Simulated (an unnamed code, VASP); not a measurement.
**ZnSbO2 in VASP and in the unnamed code**

File INCAR:

```
SYSTEM = ZnSbO2
PREC = Accurate
ENCUT = 600
EDIFF = 1E-6
ISMEAR = 0
SIGMA = 0.1
LREAL = .FALSE.
LASPH = .TRUE.
NELM = 100
ALGO = Normal
ISIF = 3
LWAVE = .FALSE.
LCHARG = .FALSE.
GGA = PE
IBRION = 2
NSW = 100
EDIFFG = -0.01
```

Contents of KPOINTS:

```
Automatic mesh
0
G
  14 14 10
  0 0 0
```

The input POSCAR:

```
ZnSbO2
1.0
    3.3872886300      0.0000000000      0.0000000000
    0.0000000000      3.3872886300      0.0000000000
    0.0000000000      0.0000000000      4.7364057000
Zn Sb O
1 1 2
Direct
    0.0000000000      0.0000000000      0.5000000000
    0.5000000000      0.5000000000      0.0000000000
    0.0000000000      0.0000000000      0.0000000000
    0.5000000000      0.5000000000      0.5000000000
```

Input for the unnamed code:

```yaml
crystal:
  lattice:
    - [3.38728863, 0.0, 0.0]
    - [0.0, 3.38728863, 0.0]
    - [0.0, 0.0, 4.7364057]
  atoms:
    - { symbol: Zn, position: [0.0, 0.0, 0.5] }
    - { symbol: Sb, position: [0.5, 0.5, 0.0] }
    - { symbol: O, position: [0.0, 0.0, 0.0] }
    - { symbol: O, position: [0.5, 0.5, 0.5] }
basis:
  ecutwfc: 420
kpoints:
  mp_grid: { grid: [14, 14, 10] }
hamiltonian:
  xc: pbe
scf:
  occupations: { method: gaussian, width: 0.1 }
output:
  forces: true
  stress: true
  eigenvalues: true
  write_density: true
  write_potential: true
  elf: true
  volumetric_format: npy
relax:
  adjacent_minimum: "off"
  f_tol: 0.01
  max_steps: 80
  cell: { stress_tol: 0.05 }
```

Alike in both runs: task relaxation of cell and atoms; functional PBE; k mesh 14 × 14 × 10; occupations gaussian, width 0.1 eV; no spin polarisation.

|  | VASP | unnamed code |
| --- | --- | --- |
| version | VASP 6.6.1 | unnamed code |
| potentials or method | VASP PAW PBE potentials, release 64 (Zn, Sb, O) | scalar-relativistic, plane waves, PAW |
| plane-wave cutoff (eV) | 600 | 420 |
| valence electrons in the cell | 29 | 39 |

VASP gave:

- gap on the k mesh at the Fermi level, each at its own relaxed structure (eV): none
- relaxed volume (Å³/atom): 13.97
- relaxed length of the cell vector where the two differ most in proportion (Å): 3.454

Task: Estimate the unnamed code's values.

Result: gap on the k mesh at the Fermi level, each at its own relaxed structure (eV): none; relaxed volume (Å³/atom): 14.05; relaxed length of the cell vector where the two differ most in proportion (Å): 3.461.

A gap of «none» marks a metal or a gap that the smearing closes. VASP's potentials hold 29 valence electrons a cell and the unnamed code's 39, so a difference there can come from the potentials and not from the codes.

Neither program's run includes spin-orbit coupling.

Time and hardware:

|  | VASP | unnamed code |
| --- | --- | --- |
| wall time | not given | 163 s |
| run on | 1 core | 1 thread |
| processor | Intel Xeon Platinum 8488C (Sapphire Rapids) | Intel Xeon at 2.7 GHz |
| launch command | `mpirun -np 1 vasp_std > vasp.out` | `dft run input.yaml --threads 1 --pin off --max-ram 2560MiB --backend cpu --events-out ev --progress --plain --runs-dir out` |

Each time is that of a single run on a host shared with other jobs, which can slow it. The unnamed code's time covers its whole relaxation, of 9 steps. The unnamed code was a development build. These times show the scale of the cost.
